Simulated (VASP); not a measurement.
# MgSi7O16 (a cell with a defect) in VASP: notebook, part 2 of 2

VASP 6.6.1. The steps go on from the part before.

### 3 Single point, LDA

INCAR reads:

```
ALGO = Normal
EDIFF = 1E-6
ENCUT = 520
GGA_COMPAT = F
ISIF = 2
ISMEAR = -1
LASPH = T
LCHARG = T
LELF = T
LREAL = F
LVHAR = T
LWAVE = F
NBANDS = 81
NELM = 120
PREC = Accurate
SIGMA = 0.01
```

KPOINTS reads:

```
Automatic mesh
0
Gamma
  1 1 1
  0.25 0.25 0.25
```

POSCAR reads:

```
MgSi7O16
1.0
    0.0000000000      5.0813926894      7.0944098913
    5.0813926894      0.0000000000      7.0944098913
    5.0813926894      5.0813926894      0.0000000000
Si Mg O
7 1 16
Direct
    0.2538921071      0.2484732272      0.4468827563
    0.7535259204      0.7439255667      0.9507054989
    0.0529242484      0.6899743614      0.1492099726
    0.5848918559      0.1601508215      0.6117126116
    0.4108930024      0.8401874063      0.3594670684
    0.9498838516      0.3072772939      0.8850121515
   -0.0034485492      0.0013952419      0.3077303893
    0.4996176989      0.4955777886      0.7951652023
    0.1338397103      0.2104370636      0.6844686296
    0.5684829643      0.7513421741      0.1462818109
    0.4457220202      0.3317445705      0.7514788784
    0.9410389271      0.8704946914      0.2750334004
    0.4532924916      0.2265584849      0.4494039005
    0.8873905404      0.7726894273      1.0189215836
    0.2085384257      0.8452014558      0.4006737812
    0.7542106302      0.3254855216      0.8884761319
    0.0394963360      0.1483323672      0.0972868466
    0.5271122821      0.6889971100      0.5517991409
    0.3367520216      0.0761739573      0.3272890309
    0.9007461603      0.5269628173      0.8729617979
    0.2675667996      0.6482084835      0.9994159900
    0.7979614674      0.1432560854      0.4754274856
    0.0937082502      0.4776311219      0.3202614996
    0.6475045067      0.9319817108      0.7584148018
```

Potentials or basis: VASP PAW LDA potentials, release 64 (Si, Mg, O).

The run is started by

```sh
cat potpaw_LDA.64/Si/POTCAR potpaw_LDA.64/Mg/POTCAR potpaw_LDA.64/O/POTCAR > POTCAR
mpirun -np 1 vasp_std > vasp.out
```

OUTCAR:

```text
EDIFF = 1E-6
   ENCUT = 520
   ISIF = 2
   ISMEAR = -1
   LASPH = T
   LREAL = F
   NELM = 120
   PREC = Accurate

 ion  position               nearest neighbor table
   1  0.254  0.248  0.447-  23 1.62  19 1.62   9 1.63  13 1.63   4 3.08   5 3.11   3 3.14   6 3.14

   2  0.754  0.744  0.951-  20 1.62  14 1.62  24 1.62  10 1.63   5 3.12   6 3.14   4 3.15
   3  0.053  0.690  0.149-  21 1.60  14 1.63  12 1.63  23 1.64   7 3.04   1 3.14   8 3.35
   4  0.585  0.160  0.612-  11 1.60  13 1.64  24 1.64  22 1.64   7 3.01   1 3.08   2 3.15   8 3.22

   5  0.411  0.840  0.359-  18 1.60  10 1.63  19 1.64  15 1.64   7 3.02   1 3.11   2 3.12   8 3.26

   6  0.950  0.307  0.885-  16 1.60  17 1.63   9 1.63  20 1.64   7 3.07   2 3.14   1 3.14   8 3.35
[... 7 lines left out ...]
  11  0.446  0.332  0.751-   4 1.60   8 1.93
  12  0.941  0.870  0.275-   7 1.63   3 1.63
  13  0.453  0.227  0.449-   1 1.63   4 1.64
  14  0.887  0.773  0.019-   2 1.62   3 1.63
[... 8 lines left out ...]
  23  0.094  0.478  0.320-   1 1.62   3 1.64
  24  0.648  0.932  0.758-   2 1.62   4 1.64

  LATTYP: Found a body centered tetragonal cell.
 ALAT       =     7.1861744571
 C/A-ratio  =     1.9744608021

  Lattice vectors:

 A1 = (  -5.0813926894,   0.0000000000,   7.0944098913)
 A2 = (   5.0813926894,   0.0000000000,   7.0944098913)
 A3 = (   0.0000000000,   5.0813926894,  -7.0944098913)

Analysis of symmetry for initial positions (statically):
=====================================================================
 Subroutine PRICEL returns:
 Original cell was already a primitive cell.

 Routine SETGRP: Setting up the symmetry group for a
 body centered tetragonal supercell.

 Subroutine GETGRP returns: Found  1 space group operations
 (whereof  1 operations were pure point group operations)
 out of a pool of 16 trial point group operations.

The static configuration has the point symmetry C_1 .

Analysis of symmetry for dynamics (positions and initial velocities):
=====================================================================
[... 157 lines left out ...]
   LORBIT       =      0    0 simple, 1 ext, 2 COOP (PROOUT), +10 PAW based schemes
   GGA     = CA    functional components
   LHFCALC =     F    Hartree Fock is set to
   AEXX    =    0.0000 exact exchange contribution
   IVDW    =     0    specifies the selected vdW correction
   LEPSILON=     F    determine dielectric tensor
   LRPA    =     F    only Hartree local field effects (RPA)
 non-spin polarized calculation
  energy-cutoff  :      520.00
  volume of cell :      366.36
 maximum number of plane-waves:      9873
 NGX is ok and might be reduce to    70

 number of electron     126.0000007 magnetization

 Free energy of the ion-electron system (eV)
  ---------------------------------------------------
  ext. energy  EPLUGINS =         0.00000000
  ---------------------------------------------------
  free energy    TOTEN  =      -195.92533359 eV

  energy without entropy =     -195.92115898  energy(sigma->0) =     -195.92324629

 E-fermi :  -0.8726     XC(G=0):  -8.7175

 val. band max:       -0.9075808274   @ k =   0.2500   0.2500   0.2500
 cond. band min:      -0.8412956992   @ k =   0.2500   0.0000   0.0000
 fundamental gap:      0.0662851282
 Fermi energy:        -0.8726369416

 k-point     1 :       0.2500    0.2500    0.2500
  band No.  band energies     occupation
      1     -19.8793      2.00000
      2     -19.4172      2.00000
      3     -19.3022      2.00000
      4     -19.0054      2.00000
      5     -18.8509      2.00000
      6     -18.7774      2.00000
[... 301 lines left out ...]
     74       8.4245      0.00000
     75       8.5272      0.00000
 [bands above 75 left out]

------------------------ aborting loop because EDIFF is reached ----------------------------------------

  FORCE on cell =-STRESS in cart. coord.  units (eV):
  Direction    XX          YY          ZZ          XY          YZ          ZX
  --------------------------------------------------------------------------------------
  -------------------------------------------------------------------------------------
  Total       -8.1139537     -8.0525412    -10.3393397      0.0026139     -0.1614629      0.0192737
  in kB      -35.4838976    -35.2153287    -45.2159437      0.0114313     -0.7061085      0.0842876
  external PRESSURE =     -38.6383900 kB  Pullay stress =       0.0000000 kB

 VOLUME and BASIS-vectors are now :
 -----------------------------------------------------------------------------
  energy-cutoff  :      520.00
  volume of cell :      366.36
      direct lattice vectors                 reciprocal lattice vectors
     0.000000000  5.081392689  7.094409891    -0.098398221  0.098398221  0.070478025
     5.081392689  0.000000000  7.094409891     0.098398221 -0.098398221  0.070478025
     5.081392689  5.081392689  0.000000000     0.098398221  0.098398221 -0.070478025

 POSITION                                       TOTAL-FORCE (eV/Angst)
 -----------------------------------------------------------------------------------
      3.53338      3.56091      3.56399         0.000798     -0.093028     -0.000794
      8.61109      8.65987     10.62353         0.066374     -0.075991     -0.015066
      4.26423      1.02712      5.27043        -0.009077      0.053109     -0.050942
      3.92214      6.08042      5.28564        -0.087036      0.015333      0.017352
      6.09592      3.91450      8.87568        -0.051433     -0.075297     -0.051788
      6.05849      9.32383      8.91882        -0.137195      0.082991      0.018592
[... 16 lines left out ...]
      4.05441      2.10354      4.05332        -0.099371      0.145065      0.252558
      8.58957      7.14403     11.20552         0.157676      0.146348      0.212901
 -----------------------------------------------------------------------------------
    total drift:                                0.000894      0.000895     -0.000789

  FREE ENERGIE OF THE ION-ELECTRON SYSTEM (eV)
  ---------------------------------------------------
  free  energy   TOTEN  =      -195.9253335883 eV

  energy  without entropy=     -195.9211589840  energy(sigma->0) =     -195.92324629
```

OSZICAR:

```text
N       E                     dE             d eps       ncg     rms          rms(c)
DAV:   1     0.821696879292E+03    0.82170E+03   -0.63706E+04   656   0.140E+03
DAV:   2    -0.147697261459E+03   -0.96939E+03   -0.95084E+03   820   0.324E+02
DAV:   3    -0.218313263524E+03   -0.70616E+02   -0.69971E+02   760   0.946E+01
[... 17 lines left out ...]
DAV:  21    -0.195925333725E+03    0.41733E-05   -0.28161E-04   784   0.484E-02    0.250E-02
DAV:  22    -0.195925333904E+03   -0.17896E-06   -0.45910E-05   784   0.211E-02    0.231E-02
DAV:  23    -0.195925334825E+03   -0.92123E-06   -0.60389E-05   784   0.152E-02    0.192E-02
DAV:  24    -0.195925333587E+03    0.12381E-05   -0.21674E-05   512   0.776E-03    0.899E-03
DAV:  25    -0.195925333588E+03   -0.11642E-08   -0.29595E-06   432   0.452E-03
   1 F= -.19592533E+03 E0= -.19592325E+03  d E =-.417460E-02
```

It took 11 min on 1 thread of Intel Xeon (Emerald Rapids), shared host; peak memory 0.47 GiB.

Results:

```
Free energy            : -195.9253 eV
Pressure               : -3.9 GPa
Largest force          : 0.482 eV/Å
Band gap on the k mesh : 0.07 eV
```

Forces on the atoms (eV/Å):
```
Si   0.001 -0.093 -0.001
Si   0.066 -0.076 -0.015
Si  -0.009  0.053 -0.051
Si  -0.087  0.015  0.017
Si  -0.051 -0.075 -0.052
Si  -0.137  0.083  0.019
Si   0.102  0.093  0.048
Mg   0.054  0.025  0.014
O    0.201 -0.135  0.210
O    0.168  0.083  0.305
O   -0.278  0.106  0.245
O   -0.223  0.112  0.277
O    0.186  0.162 -0.293
O   -0.112  0.155 -0.218
O    0.047 -0.259  0.344
O    0.100 -0.045  0.297
O   -0.008 -0.232 -0.269
O   -0.042 -0.260 -0.246
O    0.142  0.227 -0.176
O    0.130 -0.023 -0.261
O   -0.020 -0.112 -0.287
O   -0.288 -0.096 -0.375
O   -0.099  0.145  0.253
O    0.158  0.146  0.213
```
